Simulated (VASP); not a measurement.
# AlGa3P4 (Pmm2) in VASP: relaxation of cell and atoms with PBE

Aim: the relaxation of cell and atoms of AlGa3P4 with PBE.

Everything below comes from runs of VASP 6.6.1. Logs are shortened: lines on timing, memory, paths and dates and some standing lists are left out, and cuts for length are marked.

**1. The cell of the first run**

Symmetry: Pmm2, No. 25, orthorhombic system. Conventional cell: a = 3.672 Å, b = 7.345 Å, c = 5.193 Å, α = 90.00°, β = 90.00°, γ = 90.00°. Within 3.0 Å of Al (site symmetry mm2) lie 4 P at 2.25 Å. P (site symmetry mm2) has 2 Al at 2.25 Å and 2 Ga at 2.25 Å within 3.0 Å. P (site symmetry m) has 1 Al at 2.25 Å and 3 Ga at 2.25 Å within 3.0 Å. Within 3.0 Å of P (site symmetry mm2) lie 4 Ga at 2.25 Å. Ga (site symmetry m) has 4 P at 2.25 Å within 3.0 Å. Ga (site symmetry mm2) has 4 P at 2.25 Å within 3.0 Å.

**2. Relaxation of cell and atoms, PBE**

INCAR

```
ALGO     = Normal         # electronic algorithm
EDIFF    = 1E-7           # SCF threshold, eV
EDIFFG   = -0.005         # ionic threshold
ENCUT    = 600            # plane-wave cutoff, eV
GGA      = PE             # functional
IBRION   = 2              # ionic algorithm
ISIF     = 3              # what is computed and relaxed
ISMEAR   = -1             # smearing method
LASPH    = True           # aspherical terms in the spheres
LCHARG   = False          # write CHGCAR
LREAL    = False          # projectors in reciprocal space
LWAVE    = False          # write WAVECAR
NELM     = 100            # most SCF steps
NSW      = 80             # ionic steps
PREC     = Accurate       # precision mode
SIGMA    = 0.02           # smearing width, eV
```

KPOINTS

```
k-points
0
Gamma
  6 4 4
```

POSCAR

```
AlGa3P4
1.0
    3.6722750224      0.0000000000      0.0000000000
    0.0000000000      7.3445500448      0.0000000000
    0.0000000000      0.0000000000      5.1933811414
Al P Ga
1 4 3
Direct
    0.0000000000      0.0000000000      0.0000000000
    0.5000000000      0.0000000000      0.2500000000
    0.0000000000      0.2500000000      0.7500000000
    0.5000000000      0.5000000000      0.2500000000
    0.0000000000      0.7500000000      0.7500000000
    0.5000000000      0.2500000000      0.5000000000
    0.0000000000      0.5000000000      0.0000000000
    0.5000000000      0.7500000000      0.5000000000
```

Potentials or basis: VASP PAW PBE potentials, release 64 (Al, P, Ga_d).

The run is started by

```
> cat potpaw_PBE.64/Al/POTCAR potpaw_PBE.64/P/POTCAR potpaw_PBE.64/Ga_d/POTCAR > POTCAR
> mpirun -np 1 vasp_std > vasp.out
```

OUTCAR:

```text
EDIFF = 1E-7
   EDIFFG = -0.005
   ENCUT = 600
   GGA = PE
   IBRION = 2
   ISIF = 3
   ISMEAR = -1
   LASPH = True
   LREAL = False
   NELM = 100
   NSW = 80
   PREC = Accurate

 ion  position               nearest neighbor table
   1  0.000  0.000  0.000-   2 2.25   3 2.25   5 2.25   2 2.25
   2  0.500  0.000  0.250-   1 2.25   6 2.25   8 2.25   1 2.25
   3  0.000  0.250  0.750-   1 2.25   6 2.25   7 2.25   6 2.25
   4  0.500  0.500  0.250-   6 2.25   7 2.25   8 2.25   7 2.25
   5  0.000  0.750  0.750-   1 2.25   7 2.25   8 2.25   8 2.25
   6  0.500  0.250  0.500-   2 2.25   3 2.25   4 2.25   3 2.25
   7  0.000  0.500  0.000-   3 2.25   4 2.25   5 2.25   4 2.25
   8  0.500  0.750  0.500-   2 2.25   4 2.25   5 2.25   5 2.25

  LATTYP: Found a simple orthorhombic cell.
 ALAT       =     3.6722750224
 B/A-ratio  =     1.4142135624
 C/A-ratio  =     2.0000000000

  Lattice vectors:

 A1 = (  -3.6722750224,   0.0000000000,   0.0000000000)
 A2 = (   0.0000000000,   0.0000000000,   5.1933811414)
 A3 = (   0.0000000000,   7.3445500448,   0.0000000000)

Analysis of symmetry for initial positions (statically):
=====================================================================
 Subroutine PRICEL returns:
 Original cell was already a primitive cell.

 Routine SETGRP: Setting up the symmetry group for a
 simple orthorhombic supercell.

 Subroutine GETGRP returns: Found  4 space group operations
 (whereof  4 operations were pure point group operations)
 out of a pool of  8 trial point group operations.

The static configuration has the point symmetry C_2v.

Analysis of symmetry for dynamics (positions and initial velocities):
=====================================================================
 Subroutine PRICEL returns:
 Original cell was already a primitive cell.

 Routine SETGRP: Setting up the symmetry group for a
 simple orthorhombic supercell.

 Subroutine GETGRP returns: Found  4 space group operations
 (whereof  4 operations were pure point group operations)
 out of a pool of  8 trial point group operations.

The dynamic configuration has the point symmetry C_2v.

 Subroutine INISYM returns: Found  4 space group operations
 (whereof  4 operations are pure point group operations),
 and found     1 'primitive' translations

----------------------------------------------------------------------------------------

                                     Primitive cell

  volume of cell :     140.0718

  direct lattice vectors                    reciprocal lattice vectors
     3.672275022  0.000000000  0.000000000     0.272310759  0.000000000  0.000000000
     0.000000000  7.344550045  0.000000000     0.000000000  0.136155380  0.000000000
     0.000000000  0.000000000  5.193381141     0.000000000  0.000000000  0.192552785

  length of vectors
     3.672275022  7.344550045  5.193381141     0.272310759  0.136155380  0.192552785

  position of ions in fractional coordinates (direct lattice)
     0.000000000  0.000000000  0.000000000
     0.500000000  0.000000000  0.250000000
     0.000000000  0.250000000  0.750000000
     0.500000000  0.500000000  0.250000000
     0.000000000  0.750000000  0.750000000
     0.500000000  0.250000000  0.500000000
     0.000000000  0.500000000  0.000000000
     0.500000000  0.750000000  0.500000000

  ion indices of the primitive-cell ions
   primitive index   ion index
                 1           1
                 2           2
                 3           3
                 4           4
                 5           5
                 6           6
                 7           7
                 8           8

----------------------------------------------------------------------------------------

 KPOINTS: k-points

Automatic generation of k-mesh.
 Grid dimensions read from file:
 generate k-points for:    6    4    4

 Generating k-lattice:

  Cartesian coordinates                     Fractional coordinates (reciprocal lattice)
     0.045385127  0.000000000  0.000000000     0.166666667  0.000000000  0.000000000
     0.000000000  0.034038845  0.000000000     0.000000000  0.250000000  0.000000000
     0.000000000  0.000000000  0.048138196     0.000000000  0.000000000  0.250000000

  Length of vectors
     0.045385127  0.034038845  0.048138196

  Shift w.r.t. Gamma in fractional coordinates (k-lattice)
     0.000000000  0.000000000  0.000000000

 Subroutine IBZKPT returns following result:
 ===========================================

 Found     36 irreducible k-points:

 Following reciprocal coordinates:
            Coordinates               Weight
  0.000000  0.000000  0.000000      1.000000
  0.166667  0.000000  0.000000      2.000000
  0.333333  0.000000  0.000000      2.000000
  0.500000  0.000000  0.000000      1.000000
  0.000000  0.250000  0.000000      2.000000
  0.166667  0.250000  0.000000      4.000000
[... 16 lines left out ...]
  0.333333  0.500000  0.250000      4.000000
  0.500000  0.500000  0.250000      2.000000
 [... further k-points ...]
   k-points           NKPTS =     36   k-points in BZ     NKDIM =     36   number of bands    NBANDS=     37
   number of dos      NEDOS =    301   number of ions     NIONS =      8
   total plane-waves  NPLWV =  75600
   dimension x,y,z NGX =    30 NGY =   60 NGZ =   42
   dimension x,y,z NGXF=    60 NGYF=  120 NGZF=   84
   ions per type =               1   4   3
   NGX,Y,Z   is equivalent  to a cutoff of  13.58, 13.58, 13.44 a.u.
   NGXF,Y,Z  is equivalent  to a cutoff of  27.16, 27.16, 26.89 a.u.
 SYSTEM =  unknown system
   PREC   = accura    normal or accurate (medium, high low for compatibility)
   ISTART =      0    job   : 0-new  1-cont  2-samecut
   ICHARG =      2    charge: 1-file 2-atom 10-const
   ISPIN  =      1    spin polarized calculation?
   LNONCOLLINEAR =      F non collinear calculations
   LSORBIT =      F    spin-orbit coupling
   LASPH  =      T    aspherical Exc in radial PAW
   ENCUT  =  600.0 eV  44.10 Ry    6.64 a.u.   7.33 14.67 10.37*2*pi/ulx,y,z
   NELM   =    100;   NELMIN=  2; NELMDL= -5     # of ELM steps
   EDIFF  = 0.1E-06   stopping-criterion for ELM
   LREAL  =      F    real-space projection
   EDIFFG = -.5E-02   stopping-criterion for IOM
   NSW    =     80    number of steps for IOM
   IBRION =      2    ionic relax: 0-MD 1-quasi-New 2-CG
   NFREE  =      1    steps in history (QN), initial steepest desc. (CG)
   ISIF   =      3    stress and relaxation
   ISYM   =      2    0-nonsym 1-usesym 2-fastsym
   POTIM  = 0.5000    time-step for ionic-motion
   TEBEG  =    0.0;   TEEND  =   0.0 temperature during run
   PSTRESS=    0.0 pullay stress
   NELECT =      62.0000    total number of electrons
   NUPDOWN=      -1.0000    fix difference up-down
   EMIN   =  10.00;   EMAX   =-10.00  energy-range for DOS
   EFERMI =   0.00;   METHOD = LEGACY
   ISMEAR =    -1;   SIGMA  =   0.02  broadening in eV -4-tet -1-fermi 0-gaus
   EFERMI_NEDOS =   21; number of points for ismear=-14 and -15
   IALGO  =     38    algorithm
   IMIX   =      4    mixing-type and parameters
     AMIX     =   0.40;   BMIX     =  1.00
     AMIX_MAG =   1.60;   BMIX_MAG =  1.00
  volume/ion in A,a.u.               =      17.51       118.16
  Fermi-wavevector in a.u.,A,eV,Ry     =   1.247638  2.357694 21.178830  1.556600
  Thomas-Fermi vector in A             =   2.381761
   LORBIT       =      0    0 simple, 1 ext, 2 COOP (PROOUT), +10 PAW based schemes
   GGA     = PE    functional components
   LHFCALC =     F    Hartree Fock is set to
   AEXX    =    0.0000 exact exchange contribution
   IVDW    =     0    specifies the selected vdW correction
   LEPSILON=     F    determine dielectric tensor
   LRPA    =     F    only Hartree local field effects (RPA)
 conjugate gradient relaxation of ions
 non-spin polarized calculation
  energy-cutoff  :      600.00
  volume of cell :      140.07
 maximum number of plane-waves:      4715
 NGX is ok and might be reduce to    30
   NGX = 15   NGY = 29   NGZ = 21

--------------------------------------- Ionic step        1  -------------------------------------------

 number of electron      61.9999952 magnetization

 Free energy of the ion-electron system (eV)
  ---------------------------------------------------
  ext. energy  EPLUGINS =         0.00000000
  ---------------------------------------------------
  free energy    TOTEN  =       -36.29116740 eV

  energy without entropy =      -36.29116740  energy(sigma->0) =      -36.29116740

 E-fermi :   6.6497     XC(G=0): -10.3339

 val. band max:        6.2105213667   @ k =   0.0000   0.0000   0.0000
 cond. band min:       7.4864415210   @ k =   0.5000   0.0000   0.0000
 fundamental gap:      1.2759201543
 Fermi energy:         6.6497350826

 k-point     1 :       0.0000    0.0000    0.0000
  band No.  band energies     occupation
      1      -8.6985      2.00000
      2      -8.6258      2.00000
      3      -8.6198      2.00000
      4      -8.5250      2.00000
      5      -8.5222      2.00000
      6      -8.5139      2.00000
[... 2039 lines left out ...]
  FREE ENERGIE OF THE ION-ELECTRON SYSTEM (eV)
  ---------------------------------------------------
  free  energy   TOTEN  =       -37.7306859650 eV

  energy  without entropy=      -37.7306859650  energy(sigma->0) =      -37.73068596

[... ionic steps 4 to 8 ...]

--------------------------------------- Ionic step        9  -------------------------------------------

 number of electron      61.9999975 magnetization

------------------------ aborting loop because EDIFF is reached ----------------------------------------

  FORCE on cell =-STRESS in cart. coord.  units (eV):
  Direction    XX          YY          ZZ          XY          YZ          ZX
  --------------------------------------------------------------------------------------
  -------------------------------------------------------------------------------------
  Total       -0.0064058     -0.0132752     -0.0266598      0.0000000      0.0000000      0.0000000
  in kB       -0.0614660     -0.1273801     -0.2558089      0.0000000      0.0000000      0.0000000
  external PRESSURE =      -0.1482183 kB  Pullay stress =       0.0000000 kB
[... 69 lines left out ...]
  energy  without entropy=      -37.7311651615  energy(sigma->0) =      -37.73116516

--------------------------------------- Ionic step       11  -------------------------------------------

 number of electron      61.9999975 magnetization

 Free energy of the ion-electron system (eV)
  ---------------------------------------------------
  ext. energy  EPLUGINS =         0.00000000
  ---------------------------------------------------
  free energy    TOTEN  =       -37.73116713 eV

  energy without entropy =      -37.73116713  energy(sigma->0) =      -37.73116713

 E-fermi :   4.7858     XC(G=0):  -9.5494

 val. band max:        4.3464788551   @ k =   0.0000   0.0000   0.0000
 cond. band min:       5.9669494101   @ k =   0.5000   0.0000   0.5000
 fundamental gap:      1.6204705550
 Fermi energy:         4.7858016463

 k-point     1 :       0.0000    0.0000    0.0000
  band No.  band energies     occupation
      1     -10.1416      2.00000
      2     -10.0974      2.00000
      3     -10.0925      2.00000
      4     -10.0451      2.00000
      5     -10.0419      2.00000
      6     -10.0384      2.00000
[... 986 lines left out ...]
  FREE ENERGIE OF THE ION-ELECTRON SYSTEM (eV)
  ---------------------------------------------------
  free  energy   TOTEN  =       -37.7311671324 eV

  energy  without entropy=      -37.7311671324  energy(sigma->0) =      -37.73116713

 reached required accuracy - stopping structural energy minimisation
```

It took 15 min on 1 thread of Intel Xeon 6975P-C (Granite Rapids), shared host; peak memory 0.39 GiB.

Results:

| Quantity | Value |
| --- | --- |
| Free energy | -37.7312 eV |
| Relaxed volume | 20.86 Å³/atom |
| Relaxed cell | a = 3.896 Å, b = 7.787 Å, c = 5.502 Å, α = 90.00°, β = 90.00°, γ = 90.00° |
| Space group after relaxing (to 0.1 Å) | Pmm2 (No. 25) |
| Energy gained by relaxing | 180.0 meV/atom |
| Ionic steps | 11 |
| Pressure after relaxing | 0.0 GPa |
| Largest force after relaxing | 0.004 eV/Å |
| Band gap on the k mesh | 1.62 eV (least direct gap 1.70 eV) |

Forces on the atoms (eV/Å):
```
Al   0.000  0.000  0.004
P    0.000  0.000  0.000
P    0.000 -0.003  0.000
P    0.000  0.000  0.000
P    0.000  0.003  0.000
Ga   0.000 -0.002  0.000
Ga   0.000  0.000 -0.004
Ga   0.000  0.002  0.000
```

The path:
```csv
step,energy change (eV),largest force (eV/Å),pressure (GPa),volume (Å³)
1,0.0000,0.0425,20.03,140.07
2,-0.8599,0.1096,-7.40,189.29
3,-1.4395,0.0695,-0.07,167.10
4,-1.4393,0.0685,0.20,166.53
5,-1.4397,0.0274,0.19,166.54
6,-1.4397,0.0104,0.19,166.54
7,-1.4400,0.0065,-0.01,166.98
8,-1.4400,0.0068,0.01,166.96
9,-1.4400,0.0065,-0.01,166.97
10,-1.4400,0.0050,0.01,166.94
11,-1.4400,0.0039,0.02,166.92
```

Final structure:
```
Al P Ga
1.0
     3.89599    0.00000    0.00000
     0.00000    7.78748    0.00000
     0.00000    0.00000    5.50156
Al P Ga
1 4 3
Direct
  0.00000 0.00000 0.00037
  0.50000 0.00000 0.24884
  0.00000 0.24959 0.75053
  0.50000 0.50000 0.24979
  0.00000 0.75041 0.75053
  0.50000 0.25024 0.50004
  0.00000 0.50000 0.99988
  0.50000 0.74976 0.50004
```

Levels at points of the mesh, in eV from the valence-band top:
```tsv
k point	band 28	band 29	band 30	band 31	band 32	band 33	band 34	band 35
(0.00, 0.00, 0.00)	-1.06	-0.01	0.00	0.00	1.70	1.76	2.13	3.22
(0.50, 0.00, 0.00)	-2.44	-2.43	-1.09	-1.06	1.69	1.70	1.75	2.14
(0.00, 0.50, 0.00)	-1.27	-1.15	-0.31	-0.16	2.20	2.32	2.97	3.35
(0.50, 0.50, 0.00)	-2.29	-2.28	-2.27	-2.24	2.77	2.80	2.84	3.08
(0.00, 0.00, 0.50)	-1.02	-1.01	-0.97	-0.96	1.62	1.92	2.26	2.61
(0.50, 0.00, 0.50)	-1.02	-1.01	-0.96	-0.96	1.62	2.08	4.55	4.59
(0.00, 0.50, 0.50)	-1.41	-1.27	-1.25	-1.21	2.64	2.70	2.77	3.23
(0.50, 0.50, 0.50)	-1.78	-1.78	-1.71	-1.71	3.27	3.44	3.49	4.00
```

Caveat: the volume moved by over 15 % at a fixed basis, so the end points are rough. A k mesh can miss the band edges.
